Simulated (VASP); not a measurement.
Set up this calculation in VASP 6.6.1, as the native input.

```yaml
Task: single point
Functional: PBE
Dispersion: D3(BJ)
Potentials_or_basis: VASP PAW PBE potentials, release 64 (F, C, H)
Cutoff: 520 eV
k_mesh: 4 × 4 × 1
Occupations: gaussian, width 0.1 eV
Spin: no spin polarisation
Dipole_correction: yes
Further_INCAR_settings: ALGO = Normal; EDIFF = 1e-06; NBANDS = 21; NELMDL = -8
```

The structure of F3CH lies in POSCAR:

```
HCF3
1.0
    5.3647950047      0.0000000000      0.0000000000
   -2.6823975023      4.6460487602      0.0000000000
    0.0000000000      0.0000000000     23.9502367787
F C H
3 1 1
Direct
    0.4347250088      0.4361081558      0.6496173259
    0.0601450998     -0.0001140053      0.6510016583
    0.3949093349      0.1325522949      0.7149383308
    0.3472732477      0.1561710999      0.6607206048
    0.4627872081      0.0806788688      0.6337587668
```

One way to write it, as run:

INCAR

```
PREC = Accurate ; ENCUT = 520
EDIFF = 1E-6 ; ISMEAR = 0
SIGMA = 0.1 ; LREAL = False
LASPH = True ; NELM = 120
ALGO = Normal ; ISIF = 2
LWAVE = False ; LCHARG = False
LDIPOL = True ; IDIPOL = 3
DIPOL = 0.5 0.5 0.662 ; GGA = PE
IVDW = 12 ; NBANDS = 21
GGA_COMPAT = False ; NELMDL = -8
```

KPOINTS

```
Automatic mesh
0
Gamma
  4 4 1
```

Potentials or basis: VASP PAW PBE potentials, release 64 (F, C, H).

Launch:

```sh
$ cat potpaw_PBE.64/F/POTCAR potpaw_PBE.64/C/POTCAR potpaw_PBE.64/H/POTCAR > POTCAR
$ mpirun -np 1 vasp_std > vasp.out
```

It gave:

The largest force is 0.445 eV/Å, the gap between the frontier levels is 8.33 eV (least direct gap 8.42 eV) and the dispersion energy per atom is -0.014 eV.

Wall time 3.4 min on 1 thread of AMD EPYC 7R13 Processor (Zen 3), on a shared host, peak memory 0.64 GiB.
